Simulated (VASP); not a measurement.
A run of VASP 6.6.1:

INCAR

```
ALGO     = Normal         # electronic algorithm
EDIFF    = 1E-6           # SCF threshold, eV
ENCUT    = 520            # plane-wave cutoff, eV
GGA      = PE             # functional
GGA_COMPAT= False        
ISIF     = 2              # what is computed and relaxed
ISMEAR   = 1              # smearing method
LASPH    = True           # aspherical terms in the spheres
LCHARG   = False          # write CHGCAR
LREAL    = False          # projectors in reciprocal space
LWAVE    = False          # write WAVECAR
NBANDS   = 26             # bands
NELM     = 120            # most SCF steps
PREC     = Accurate       # precision mode
SIGMA    = 0.01           # smearing width, eV
```

The input KPOINTS:

```
k-points
0
Gamma
  2 2 1
```

POSCAR

```
SiC
1.0
    3.0756900000      0.0000000000      0.0000000000
   -1.5378500000      2.6636300000      0.0000000000
    0.0000000000      0.0000000000     10.0706500000
Si C
4 4
Direct
    0.7037594076      0.4378104316      0.9408790892
    0.3056836290      0.6849277114      0.4330239855
    0.0389091487      0.0925958185      0.6955928366
    0.0273671192      0.0645243521      0.1865173549
    0.7094496729      0.4190514448      0.7436680850
    0.3658644423      0.7420831722      0.2439885211
   -0.0508990356      0.0220901552      0.4991879372
    0.0281782369      0.1085180750     -0.0002123994
```

Potentials or basis: VASP PAW PBE potentials, release 64 (Si, C).

The run is started by

```console
$ cat potpaw_PBE.64/Si/POTCAR potpaw_PBE.64/C/POTCAR > POTCAR
$ mpirun -np 1 vasp_std > vasp.out
```

Hardware: 1 thread of Intel Xeon 8481C (shared host).

Estimate the wall time of this run.

Run time: 15 s on 1 thread of Intel Xeon 8481C, with other jobs on the host, peak memory 0.19 GiB. Counts: scf iterations 14, k points 4.
